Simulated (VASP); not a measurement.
# GaSi30 (a cell with a defect) in VASP: notebook, part 2 of 2

VASP 6.6.1. The steps go on from the part before.

## Step 4: Single point, PBE

INCAR reads:

```
SYSTEM = GaSi30
PREC     = Accurate       ! precision mode
ENCUT    = 400            ! plane-wave cutoff, eV
EDIFF    = 1E-6           ! SCF threshold, eV
ISMEAR   = -1             ! smearing method
SIGMA    = 0.01           ! smearing width, eV
LREAL    = Auto         
LASPH    = .True.         ! aspherical terms in the spheres
NELM     = 120            ! most SCF steps
ALGO     = Normal         ! electronic algorithm
ISIF     = 2              ! what is computed and relaxed
LWAVE    = .False.        ! write WAVECAR
LCHARG   = .True.         ! write CHGCAR
GGA      = PE             ! functional
LELF     = .True.         ! ELF
LVHAR    = .True.       
NELECT   = 134.0        
NBANDS   = 88             ! bands
GGA_COMPAT= .False.
```

KPOINTS reads:

```
Automatic mesh
0
Gamma
  1 1 1
  0.25 0.25 0.25
```

POSCAR reads:

```
GaSi30
1.0
   -5.4697269700      5.4697269700      5.4697269700
    5.4697269700     -5.4697269700      5.4697269700
    5.4697269700      5.4697269700     -5.4697269700
Si Ga
30 1
Direct
    0.0012579460      0.0049055070      0.2525567938
    0.0012668011      0.2526307418      0.0049487488
    0.0042989090      0.5000610471      0.7488273605
    0.0044427910      0.7488997185      0.4999872583
    0.2511717304      0.0004022941      0.0003476663
    0.2486592193      0.2523326974      0.7473247167
    0.2487083387      0.7474094603      0.2523735040
    0.4964136276     -0.0047197232      0.7477319110
    0.4951548211      0.2409028815      0.4999512081
    0.4952296286      0.5000476155      0.2407855034
    0.4963917718      0.7477754216     -0.0050052087
    0.7508089224     -0.0003108752      0.4999616368
    0.7556243926      0.2512012135      0.2511489810
    0.7508442457      0.5000818907     -0.0003653268
    0.7542872803      0.7591914021      0.7590855342
    0.0012505733     -0.0007772578      0.4999337867
    0.0147829178      0.2637967803      0.2638571577
    0.0013082952      0.5000545321     -0.0007249051
    0.0001077711      0.7499139090      0.7497968269
    0.2468318754     -0.0043628354      0.2487602390
    0.2468475904      0.2488243329     -0.0043700122
    0.2508135657      0.5000374059      0.7363205629
    0.2510604471      0.7364107799      0.5001870709
    0.5020898460      0.0008905001      0.0007881636
    0.4981411859      0.2470172693      0.7512307543
    0.4980643737      0.7512530824      0.2468064137
    0.7512095416      0.0044292494      0.7531062597
    0.7502627457      0.2502055218      0.4999553290
    0.7503530611      0.5000335627      0.2501460788
    0.7512216707      0.7531691473      0.0043068010
    0.5152199215      0.5000411884      0.4999204922
```

Potentials or basis: VASP PAW PBE potentials, release 64 (Si, Ga_d).

Command:

```console
> cat potpaw_PBE.64/Si/POTCAR potpaw_PBE.64/Ga_d/POTCAR > POTCAR
> mpirun -np 1 vasp_std > vasp.out
```

OUTCAR:

```text
SYSTEM = GaSi30
   PREC = Accurate
   ENCUT = 400
   EDIFF = 1E-6
   ISMEAR = -1
   LREAL = Auto
   LASPH = .True.
   NELM = 120
   ISIF = 2
   GGA = PE
   NELECT = 134.0

 ion  position               nearest neighbor table
   1  0.001  0.005  0.253-  16 2.36  30 2.37  20 2.37  17 2.38
   2  0.001  0.253  0.005-  18 2.36  27 2.37  21 2.37  17 2.38
   3  0.004  0.500  0.749-  28 2.38  19 2.38  22 2.38  18 2.38
   4  0.004  0.749  0.500-  19 2.38  29 2.38  23 2.38  16 2.38
   5  0.251  0.000  0.000-  24 2.37  19 2.38  21 2.38  20 2.38
   6  0.249  0.252  0.747-  16 2.36  25 2.37  21 2.37  22 2.38
[... 8 lines left out ...]
  15  0.754  0.759  0.759-  30 2.35  27 2.35  19 2.39  31 2.40
  16  0.001  0.999  0.500-   1 2.36   6 2.36  12 2.37   4 2.38
  17  0.015  0.264  0.264-   1 2.38   2 2.38  13 2.38
  18  0.001  0.500  0.999-   7 2.36   2 2.36  14 2.37   3 2.38
  19  0.000  0.750  0.750-   5 2.38   4 2.38   3 2.38  15 2.39
  20  0.247  0.996  0.249-   9 2.35   1 2.37   7 2.37   5 2.38
  21  0.247  0.249  0.996-  10 2.35   2 2.37   6 2.37   5 2.38
  22  0.251  0.500  0.736-   6 2.38  11 2.38   3 2.38
  23  0.251  0.736  0.500-   8 2.38   7 2.38   4 2.38
  24  0.502  0.001  0.001-  11 2.36   8 2.36   5 2.37  13 2.38
  25  0.498  0.247  0.751-   9 2.35   8 2.37   6 2.37  14 2.38
  26  0.498  0.751  0.247-  10 2.35   7 2.37  11 2.37  12 2.38
  27  0.751  0.004  0.753-  15 2.35   2 2.37   8 2.37  12 2.38
  28  0.750  0.250  0.500-  12 2.38   3 2.38  13 2.38   9 2.39
  29  0.750  0.500  0.250-  14 2.38  13 2.38   4 2.38  10 2.39
  30  0.751  0.753  0.004-  15 2.35   1 2.37  11 2.37  14 2.38
  31  0.515  0.500  0.500-   9 2.40  15 2.40  10 2.40

  LATTYP: Found a body centered cubic cell.
 ALAT       =    10.9394539400

  Lattice vectors:

 A1 = (  -5.4697269700,   5.4697269700,   5.4697269700)
 A2 = (   5.4697269700,  -5.4697269700,   5.4697269700)
 A3 = (   5.4697269700,   5.4697269700,  -5.4697269700)

Analysis of symmetry for initial positions (statically):
=====================================================================
 Subroutine PRICEL returns:
 Original cell was already a primitive cell.

 Routine SETGRP: Setting up the symmetry group for a
 body centered cubic supercell.

 Subroutine GETGRP returns: Found  1 space group operations
 (whereof  1 operations were pure point group operations)
 out of a pool of 48 trial point group operations.

The static configuration has the point symmetry C_1 .

Analysis of symmetry for dynamics (positions and initial velocities):
=====================================================================
 Subroutine PRICEL returns:
 Original cell was already a primitive cell.

 Routine SETGRP: Setting up the symmetry group for a
 body centered cubic supercell.

 Subroutine GETGRP returns: Found  1 space group operations
 (whereof  1 operations were pure point group operations)
 out of a pool of 48 trial point group operations.

The dynamic configuration has the point symmetry C_1 .

 Subroutine INISYM returns: Found  1 space group operations
 (whereof  1 operations are pure point group operations),
 and found     1 'primitive' translations

[... 101 lines left out ...]

 Subroutine IBZKPT returns following result:
 ===========================================

 Found      1 irreducible k-points:

 Following reciprocal coordinates:
            Coordinates               Weight
  0.250000  0.250000  0.250000      2.000000
   k-points           NKPTS =      1   k-points in BZ     NKDIM =      1   number of bands    NBANDS=     88
   number of dos      NEDOS =    301   number of ions     NIONS =     31
   total plane-waves  NPLWV = 262144
   dimension x,y,z NGX =    64 NGY =   64 NGZ =   64
   dimension x,y,z NGXF=   128 NGYF=  128 NGZF=  128
   ions per type =              30   1
   NGX,Y,Z   is equivalent  to a cutoff of  11.23, 11.23, 11.23 a.u.
   NGXF,Y,Z  is equivalent  to a cutoff of  22.46, 22.46, 22.46 a.u.
 SYSTEM =  GaSi30
   PREC   = accura    normal or accurate (medium, high low for compatibility)
   ISTART =      0    job   : 0-new  1-cont  2-samecut
   ICHARG =      2    charge: 1-file 2-atom 10-const
   ISPIN  =      1    spin polarized calculation?
   LNONCOLLINEAR =      F non collinear calculations
   LSORBIT =      F    spin-orbit coupling
   LASPH  =      T    aspherical Exc in radial PAW
   ENCUT  =  400.0 eV  29.40 Ry    5.42 a.u.  15.45 15.45 15.45*2*pi/ulx,y,z
   NELM   =    120;   NELMIN=  2; NELMDL= -5     # of ELM steps
   EDIFF  = 0.1E-05   stopping-criterion for ELM
   LREAL  =      T    real-space projection
   EDIFFG = 0.1E-04   stopping-criterion for IOM
   NSW    =      0    number of steps for IOM
   IBRION =     -1    ionic relax: 0-MD 1-quasi-New 2-CG
   NFREE  =      0    steps in history (QN), initial steepest desc. (CG)
   ISIF   =      2    stress and relaxation
   ISYM   =      2    0-nonsym 1-usesym 2-fastsym
   POTIM  = 0.5000    time-step for ionic-motion
   TEBEG  =    0.0;   TEEND  =   0.0 temperature during run
   PSTRESS=    0.0 pullay stress
   NELECT =     134.0000    total number of electrons
   NUPDOWN=      -1.0000    fix difference up-down
   EMIN   =  10.00;   EMAX   =-10.00  energy-range for DOS
   EFERMI =   0.00;   METHOD = LEGACY
   ISMEAR =    -1;   SIGMA  =   0.01  broadening in eV -4-tet -1-fermi 0-gaus
   EFERMI_NEDOS =   21; number of points for ismear=-14 and -15
   IALGO  =     38    algorithm
   IMIX   =      4    mixing-type and parameters
     AMIX     =   0.40;   BMIX     =  1.00
     AMIX_MAG =   1.60;   BMIX_MAG =  1.00
  volume/ion in A,a.u.               =      21.12       142.49
  Fermi-wavevector in a.u.,A,eV,Ry     =   0.964845  1.823292 12.666010  0.930925
  Thomas-Fermi vector in A             =   2.094511
   LORBIT       =      0    0 simple, 1 ext, 2 COOP (PROOUT), +10 PAW based schemes
   GGA     = PE    functional components
   LHFCALC =     F    Hartree Fock is set to
   AEXX    =    0.0000 exact exchange contribution
   IVDW    =     0    specifies the selected vdW correction
   LEPSILON=     F    determine dielectric tensor
   LRPA    =     F    only Hartree local field effects (RPA)
 non-spin polarized calculation
  energy-cutoff  :      400.00
  volume of cell :      654.57
 maximum number of plane-waves:     11872
 NGX is ok and might be reduce to    64
   NGX = 31   NGY = 31   NGZ = 31

 number of electron     134.0000009 magnetization

 Free energy of the ion-electron system (eV)
  ---------------------------------------------------
  ext. energy  EPLUGINS =         0.00000000
  ---------------------------------------------------
  free energy    TOTEN  =      -154.57106748 eV

  energy without entropy =     -154.54334449  energy(sigma->0) =     -154.55720598

 E-fermi :   5.8398     XC(G=0):  -9.2544

 val. band max:        5.8395509336   @ k =   0.2500   0.2500   0.2500
 cond. band min:       5.8400323385   @ k =   0.2500   0.2500   0.2500
 fundamental gap:      0.0004814049
 Fermi energy:         5.8397916360

 k-point     1 :       0.2500    0.2500    0.2500
  band No.  band energies     occupation
      1      -9.4211      2.00000
      2      -9.3793      2.00000
      3      -9.3792      2.00000
      4      -9.2734      2.00000
      5      -9.2734      2.00000
      6      -5.7389      2.00000
[... 71 lines left out ...]
     78       7.0548      0.00000
     79       7.1451      0.00000
 [bands above 79 left out]

------------------------ aborting loop because EDIFF is reached ----------------------------------------

  FORCE on cell =-STRESS in cart. coord.  units (eV):
  Direction    XX          YY          ZZ          XY          YZ          ZX
  --------------------------------------------------------------------------------------
  -------------------------------------------------------------------------------------
  Total        7.9959253      7.9163825      7.9894951      2.0991886     -2.0940640      2.1649149
  in kB       19.5714217     19.3767267     19.5556826      5.1381302     -5.1255868      5.2990068
  external PRESSURE =      19.5012770 kB  Pullay stress =       0.0000000 kB

 VOLUME and BASIS-vectors are now :
 -----------------------------------------------------------------------------
  energy-cutoff  :      400.00
  volume of cell :      654.57
      direct lattice vectors                 reciprocal lattice vectors
    -5.469726970  5.469726970  5.469726970     0.000000000  0.091412241  0.091412241
     5.469726970 -5.469726970  5.469726970     0.091412241  0.000000000  0.091412241
     5.469726970  5.469726970 -5.469726970     0.091412241  0.091412241  0.000000000

 POSITION                                       TOTAL-FORCE (eV/Angst)
 -----------------------------------------------------------------------------------
      1.40137      1.36147     -1.34770        -0.000829      0.001284     -0.002056
      1.40196     -1.34782      1.36168        -0.000653     -0.001419      0.002725
      6.80756      1.38420     -1.33717         0.002426     -0.001338     -0.002344
      6.80677     -1.33718      1.38578         0.002213     -0.002087     -0.001635
     -1.36974      1.37354      1.37414        -0.000459      0.002689      0.002513
      4.10776      4.06757     -1.34737        -0.001775      0.001013     -0.002249
[... 23 lines left out ...]
      0.03421      0.01290      8.20505        -0.001366     -0.001412     -0.001375
      2.65141      2.81745      2.81877         0.001048     -0.000900     -0.000926
 -----------------------------------------------------------------------------------
    total drift:                               -0.007109      0.009293      0.008114

  FREE ENERGIE OF THE ION-ELECTRON SYSTEM (eV)
  ---------------------------------------------------
  free  energy   TOTEN  =      -154.5710674759 eV

  energy  without entropy=     -154.5433444853  energy(sigma->0) =     -154.55720598
```

Run time: 3.3 min. Hardware: 1 thread of Intel Xeon 8481C, shared host; peak memory 0.53 GiB.

What came out:

* Free energy: -154.5711 eV
* Largest force: 0.005 eV/Å

Forces on the atoms (eV/Å):
```
Si  -0.001  0.001 -0.002
Si  -0.001 -0.001  0.003
Si   0.002 -0.001 -0.002
Si   0.002 -0.002 -0.002
Si   0.000  0.003  0.003
Si  -0.002  0.001 -0.002
Si  -0.001 -0.003  0.001
Si   0.002  0.003  0.001
Si  -0.004  0.003  0.000
Si  -0.003  0.000  0.003
Si   0.003  0.001  0.000
Si  -0.003  0.002  0.001
Si   0.002 -0.002 -0.002
Si  -0.002  0.001  0.003
Si   0.000  0.004  0.004
Si   0.000  0.002  0.001
Si  -0.004 -0.003 -0.002
Si  -0.002  0.001  0.001
Si   0.002 -0.001 -0.002
Si   0.001 -0.001  0.002
Si   0.001  0.001 -0.001
Si   0.002  0.003 -0.001
Si   0.001 -0.003  0.003
Si  -0.001  0.001  0.001
Si   0.002 -0.002  0.000
Si   0.001  0.001 -0.001
Si  -0.001 -0.001 -0.002
Si   0.001 -0.002 -0.002
Si   0.002 -0.002 -0.001
Si  -0.001 -0.001 -0.001
Ga   0.001 -0.001 -0.001
```

Caveat: the k points lie up to 0.81 Å⁻¹ apart, too coarse for converged energies, forces and pressures; the cell carries a net charge on a neutralising background, which shifts energy and pressure; the cell is charged against a uniform background, so pressure and absolute levels hang on convention.
